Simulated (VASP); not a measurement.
# TaC6N (Fm-3m) in VASP: single point with PBE

Aim: the single point of TaC6N with PBE.

Everything below comes from runs of VASP 6.6.1. Logs are shortened: lines on timing, memory, paths and dates and some standing lists are left out, and cuts for length are marked.

### 1 The cell of the first run

It takes space group Fm-3m (No. 225, cubic). The conventional cell has a = 7.362 Å, b = 7.362 Å, c = 7.362 Å, α = 90.00°, β = 90.00°, γ = 90.00°. Ta (site symmetry m-3m) has 6 C at 2.10 Å within 2.8 Å. C (site symmetry 4mm) has 1 N at 1.58 Å and 1 Ta at 2.10 Å and 4 C at 2.23 Å within 2.3 Å. Within 2.1 Å of N (site symmetry m-3m) lie 6 C at 1.58 Å.

The cell was generated, and may not be a known phase.

### 2 Single point, PBE

INCAR reads:

```
SYSTEM = TaC6N
  ALGO = Normal
  EDIFF = 1E-6
  ENCUT = 600
  GGA = PE
  GGA_COMPAT = .False.
  ISIF = 2
  ISMEAR = 0
  LASPH = .True.
  LCHARG = .False.
  LREAL = .False.
  LWAVE = .False.
  NBANDS = 30
  NELM = 120
  PREC = Accurate
  SIGMA = 0.2
```

KPOINTS reads:

```
k-points
0
Gamma
  4 4 4
  0 0 0
```

POSCAR reads:

```
TaC6N
1.0
    0.0000000000      3.6809014426      3.6809014426
    3.6809014426      0.0000000000      3.6809014426
    3.6809014426      3.6809014426      0.0000000000
Ta C N
1 6 1
Direct
    0.5000000000      0.5000000000      0.5000000000
    0.7855525910      0.2144474090      0.7855525910
    0.2144474090      0.2144474090      0.7855525910
    0.2144474090      0.7855525910      0.2144474090
    0.2144474090      0.7855525910      0.7855525910
    0.7855525910      0.2144474090      0.2144474090
    0.7855525910      0.7855525910      0.2144474090
    0.0000000000      0.0000000000      0.0000000000
```

Potentials or basis: VASP PAW PBE potentials, release 64 (Ta_pv, C, N).

Command:

```bash
$ cat potpaw_PBE.64/Ta_pv/POTCAR potpaw_PBE.64/C/POTCAR potpaw_PBE.64/N/POTCAR > POTCAR
$ mpirun -np 1 vasp_std > vasp.out
```

OUTCAR:

```text
SYSTEM = TaC6N
   EDIFF = 1E-6
   ENCUT = 600
   GGA = PE
   ISIF = 2
   ISMEAR = 0
   LASPH = .True.
   LREAL = .False.
   NELM = 120
   PREC = Accurate

 ion  position               nearest neighbor table
   1  0.500  0.500  0.500-   2 2.10   3 2.10   4 2.10   5 2.10   6 2.10   7 2.10
   2  0.786  0.214  0.786-   8 1.58   1 2.10
   3  0.214  0.214  0.786-   8 1.58   1 2.10
   4  0.214  0.786  0.214-   8 1.58   1 2.10
   5  0.214  0.786  0.786-   8 1.58   1 2.10
   6  0.786  0.214  0.214-   8 1.58   1 2.10
   7  0.786  0.786  0.214-   8 1.58   1 2.10
   8  0.000  0.000  0.000-   2 1.58   3 1.58   4 1.58   5 1.58   6 1.58   7 1.58

  LATTYP: Found a face centered cubic cell.
 ALAT       =     7.3618028852

  Lattice vectors:

 A1 = (   0.0000000000,   3.6809014426,   3.6809014426)
 A2 = (   3.6809014426,   0.0000000000,   3.6809014426)
 A3 = (   3.6809014426,   3.6809014426,   0.0000000000)

Analysis of symmetry for initial positions (statically):
=====================================================================
 Subroutine PRICEL returns:
 Original cell was already a primitive cell.

 Routine SETGRP: Setting up the symmetry group for a
 face centered cubic supercell.

 Subroutine GETGRP returns: Found 48 space group operations
 (whereof 48 operations were pure point group operations)
 out of a pool of 48 trial point group operations.

The static configuration has the point symmetry O_h .

Analysis of symmetry for dynamics (positions and initial velocities):
=====================================================================
 Subroutine PRICEL returns:
 Original cell was already a primitive cell.

 Routine SETGRP: Setting up the symmetry group for a
 face centered cubic supercell.

 Subroutine GETGRP returns: Found 48 space group operations
 (whereof 48 operations were pure point group operations)
 out of a pool of 48 trial point group operations.

The dynamic configuration has the point symmetry O_h .

 Subroutine INISYM returns: Found 48 space group operations
 (whereof 48 operations are pure point group operations),
 and found     1 'primitive' translations

----------------------------------------------------------------------------------------

                                     Primitive cell

  volume of cell :      99.7453

  direct lattice vectors                    reciprocal lattice vectors
     0.000000000  3.680901443  3.680901443    -0.135836291  0.135836291  0.135836291
     3.680901443  0.000000000  3.680901443     0.135836291 -0.135836291  0.135836291
     3.680901443  3.680901443  0.000000000     0.135836291  0.135836291 -0.135836291

  length of vectors
     5.205580742  5.205580742  5.205580742     0.235275358  0.235275358  0.235275358

  position of ions in fractional coordinates (direct lattice)
     0.500000000  0.500000000  0.500000000
     0.785552591  0.214447409  0.785552591
     0.214447409  0.214447409  0.785552591
     0.214447409  0.785552591  0.214447409
     0.214447409  0.785552591  0.785552591
     0.785552591  0.214447409  0.214447409
     0.785552591  0.785552591  0.214447409
     0.000000000  0.000000000  0.000000000

  ion indices of the primitive-cell ions
   primitive index   ion index
                 1           1
                 2           2
                 3           3
                 4           4
                 5           5
                 6           6
                 7           7
                 8           8

----------------------------------------------------------------------------------------

 KPOINTS: k-points

Automatic generation of k-mesh.
 Grid dimensions read from file:
 generate k-points for:    4    4    4

 Generating k-lattice:

  Cartesian coordinates                     Fractional coordinates (reciprocal lattice)
    -0.033959073  0.033959073  0.033959073     0.250000000  0.000000000  0.000000000
     0.033959073 -0.033959073  0.033959073     0.000000000  0.250000000  0.000000000
     0.033959073  0.033959073 -0.033959073     0.000000000  0.000000000  0.250000000

  Length of vectors
     0.058818839  0.058818839  0.058818839

  Shift w.r.t. Gamma in fractional coordinates (k-lattice)
     0.000000000  0.000000000  0.000000000

 Subroutine IBZKPT returns following result:
 ===========================================

 Found      8 irreducible k-points:

 Following reciprocal coordinates:
            Coordinates               Weight
  0.000000  0.000000  0.000000      1.000000
  0.250000  0.000000  0.000000      8.000000
  0.500000  0.000000  0.000000      4.000000
  0.250000  0.250000  0.000000      6.000000
  0.500000  0.250000  0.000000     24.000000
 -0.250000  0.250000  0.000000     12.000000
  0.500000  0.500000  0.000000      3.000000
 -0.250000  0.500000  0.250000      6.000000
   k-points           NKPTS =      8   k-points in BZ     NKDIM =      8   number of bands    NBANDS=     30
   number of dos      NEDOS =    301   number of ions     NIONS =      8
   total plane-waves  NPLWV =  74088
   dimension x,y,z NGX =    42 NGY =   42 NGZ =   42
   dimension x,y,z NGXF=    84 NGYF=   84 NGZF=   84
   ions per type =               1   6   1
   NGX,Y,Z   is equivalent  to a cutoff of  13.41, 13.41, 13.41 a.u.
   NGXF,Y,Z  is equivalent  to a cutoff of  26.83, 26.83, 26.83 a.u.
 SYSTEM =  TaC6N
   PREC   = accura    normal or accurate (medium, high low for compatibility)
   ISTART =      0    job   : 0-new  1-cont  2-samecut
   ICHARG =      2    charge: 1-file 2-atom 10-const
   ISPIN  =      1    spin polarized calculation?
   LNONCOLLINEAR =      F non collinear calculations
   LSORBIT =      F    spin-orbit coupling
   LASPH  =      T    aspherical Exc in radial PAW
   ENCUT  =  600.0 eV  44.10 Ry    6.64 a.u.  10.40 10.40 10.40*2*pi/ulx,y,z
   NELM   =    120;   NELMIN=  2; NELMDL= -5     # of ELM steps
   EDIFF  = 0.1E-05   stopping-criterion for ELM
   LREAL  =      F    real-space projection
[... 7 lines left out ...]
   TEBEG  =    0.0;   TEEND  =   0.0 temperature during run
   PSTRESS=    0.0 pullay stress
   NELECT =      40.0000    total number of electrons
   NUPDOWN=      -1.0000    fix difference up-down
   EMIN   =  10.00;   EMAX   =-10.00  energy-range for DOS
   EFERMI =   0.00;   METHOD = LEGACY
   ISMEAR =     0;   SIGMA  =   0.20  broadening in eV -4-tet -1-fermi 0-gaus
   EFERMI_NEDOS =   21; number of points for ismear=-14 and -15
   IALGO  =     38    algorithm
   IMIX   =      4    mixing-type and parameters
     AMIX     =   0.40;   BMIX     =  1.00
     AMIX_MAG =   1.60;   BMIX_MAG =  1.00
  volume/ion in A,a.u.               =      12.47        84.14
  Fermi-wavevector in a.u.,A,eV,Ry     =   1.207250  2.281372 19.829854  1.457453
  Thomas-Fermi vector in A             =   2.342894
   LORBIT       =      0    0 simple, 1 ext, 2 COOP (PROOUT), +10 PAW based schemes
   GGA     = PE    functional components
   LHFCALC =     F    Hartree Fock is set to
   AEXX    =    0.0000 exact exchange contribution
   IVDW    =     0    specifies the selected vdW correction
   LEPSILON=     F    determine dielectric tensor
   LRPA    =     F    only Hartree local field effects (RPA)
 non-spin polarized calculation
 Gauss-broadening in eV      SIGMA  =   0.20
  energy-cutoff  :      600.00
  volume of cell :       99.75
 maximum number of plane-waves:      3383
 NGX is ok and might be reduce to    42

 number of electron      40.0000001 magnetization

 Free energy of the ion-electron system (eV)
  ---------------------------------------------------
  ext. energy  EPLUGINS =         0.00000000
  ---------------------------------------------------
  free energy    TOTEN  =       -48.87318114 eV

  energy without entropy =      -48.73216655  energy(sigma->0) =      -48.80267385

 E-fermi :   2.9283     XC(G=0): -10.0626

 val. band max:        2.9100619121   @ k =   0.5000   0.2500   0.0000
 cond. band min:       3.0238326069   @ k =   0.5000   0.2500   0.0000
 fundamental gap:      0.1137706948
 Fermi energy:         2.9282585669

 k-point     1 :       0.0000    0.0000    0.0000
  band No.  band energies     occupation
      1     -31.0344      2.00000
      2     -31.0344      2.00000
      3     -31.0344      2.00000
      4     -19.8327      2.00000
      5     -10.7899      2.00000
      6     -10.7899      2.00000
[... 22 lines left out ...]
     29       6.8329      0.00000
     30       6.8329      0.00000

 k-point     2 :       0.2500    0.0000    0.0000
  band No.  band energies     occupation
      1     -31.0354      2.00000
      2     -31.0345      2.00000
      3     -31.0345      2.00000
      4     -19.8177      2.00000
      5     -11.0124      2.00000
      6     -10.8434      2.00000
[... 22 lines left out ...]
     29       6.9407      0.00000
     30       7.1202      0.00000

 k-point     3 :       0.5000    0.0000    0.0000
  band No.  band energies     occupation
      1     -31.0364      2.00000
      2     -31.0346      2.00000
      3     -31.0346      2.00000
      4     -19.8027      2.00000
      5     -11.2014      2.00000
      6     -10.8945      2.00000
[... 22 lines left out ...]
     29       7.6619      0.00000
     30       7.7128      0.00000

 k-point     4 :       0.2500    0.2500    0.0000
  band No.  band energies     occupation
      1     -31.0353      2.00000
      2     -31.0348      2.00000
      3     -31.0348      2.00000
      4     -19.8150      2.00000
      5     -11.0115      2.00000
      6     -10.8398      2.00000
[... 22 lines left out ...]
     29       6.8120      0.00000
     30       8.1343      0.00000

 k-point     5 :       0.5000    0.2500    0.0000
  band No.  band energies     occupation
      1     -31.0360      2.00000
      2     -31.0351      2.00000
      3     -31.0349      2.00000
      4     -19.8023      2.00000
      5     -11.0776      2.00000
      6     -10.9267      2.00000
[... 22 lines left out ...]
     29       7.1008      0.00000
     30       8.7081      0.00000

 k-point     6 :      -0.2500    0.2500    0.0000
  band No.  band energies     occupation
      1     -31.0358      2.00000
      2     -31.0352      2.00000
      3     -31.0346      2.00000
      4     -19.8050      2.00000
      5     -11.1056      2.00000
      6     -10.8970      2.00000
[... 22 lines left out ...]
     29       7.6361      0.00000
     30       8.0090      0.00000

 k-point     7 :       0.5000    0.5000    0.0000
  band No.  band energies     occupation
      1     -31.0361      2.00000
      2     -31.0352      2.00000
      3     -31.0352      2.00000
      4     -19.8019      2.00000
      5     -11.0095      2.00000
      6     -10.8859      2.00000
[... 22 lines left out ...]
     29       6.7912      0.00000
     30       9.4779      0.00000

 k-point     8 :      -0.2500    0.5000    0.2500
  band No.  band energies     occupation
      1     -31.0357      2.00000
      2     -31.0357      2.00000
      3     -31.0352      2.00000
      4     -19.7996      2.00000
      5     -10.9939      2.00000
      6     -10.9501      2.00000
[... 22 lines left out ...]
     29       8.1542      0.00000
     30       8.1542      0.00000

------------------------ aborting loop because EDIFF is reached ----------------------------------------

  FORCE on cell =-STRESS in cart. coord.  units (eV):
  Direction    XX          YY          ZZ          XY          YZ          ZX
  --------------------------------------------------------------------------------------
  -------------------------------------------------------------------------------------
  Total       -0.1707018     -0.1707018     -0.1707018      0.0000000     -0.0000000      0.0000000
  in kB       -2.7419280     -2.7419280     -2.7419280      0.0000000     -0.0000000      0.0000000
  external PRESSURE =      -2.7419280 kB  Pullay stress =       0.0000000 kB

 VOLUME and BASIS-vectors are now :
 -----------------------------------------------------------------------------
  energy-cutoff  :      600.00
  volume of cell :       99.75
      direct lattice vectors                 reciprocal lattice vectors
     0.000000000  3.680901443  3.680901443    -0.135836291  0.135836291  0.135836291
     3.680901443  0.000000000  3.680901443     0.135836291 -0.135836291  0.135836291
     3.680901443  3.680901443  0.000000000     0.135836291  0.135836291 -0.135836291

 POSITION                                       TOTAL-FORCE (eV/Angst)
 -----------------------------------------------------------------------------------
      3.68090      3.68090      3.68090         0.000000     -0.000000     -0.000000
      3.68090      5.78308      3.68090         0.000000      0.015642     -0.000000
      3.68090      3.68090      1.57872         0.000000      0.000000     -0.015642
      3.68090      1.57872      3.68090         0.000000     -0.015642     -0.000000
      5.78308      3.68090      3.68090         0.015642      0.000000     -0.000000
      1.57872      3.68090      3.68090        -0.015642      0.000000     -0.000000
      3.68090      3.68090      5.78308         0.000000      0.000000      0.015642
      0.00000      0.00000      0.00000         0.000000      0.000000     -0.000000
 -----------------------------------------------------------------------------------
    total drift:                               -0.000000     -0.000000     -0.000000

  FREE ENERGIE OF THE ION-ELECTRON SYSTEM (eV)
  ---------------------------------------------------
  free  energy   TOTEN  =       -48.8731811430 eV

  energy  without entropy=      -48.7321665516  energy(sigma->0) =      -48.80267385
```

It took 48 s on 1 thread of Intel Xeon 8481C, shared host; peak memory 0.26 GiB.

Results:

| Quantity | Value |
| --- | --- |
| Free energy | -48.8732 eV |
| Pressure | -0.3 GPa |
| Largest force | 0.016 eV/Å |
| Band gap on the k mesh | zero (bands 20 and 21 overlap by 1.32 eV) |

Forces in eV/Å, atoms in the order of the input:
```
Ta   0.000  0.000  0.000
C    0.000  0.016  0.000
C    0.000  0.000 -0.016
C    0.000 -0.016  0.000
C    0.016  0.000  0.000
C   -0.016  0.000  0.000
C    0.000  0.000  0.016
N    0.000  0.000  0.000
```

Caveat: the k points lie up to 0.37 Å⁻¹ apart, too coarse for converged energies and pressures of a metal; spin-orbit coupling is left out, which moves the levels of the heavy elements.

The gap in the log of VASP goes by the Fermi energy; the results here count the filled bands.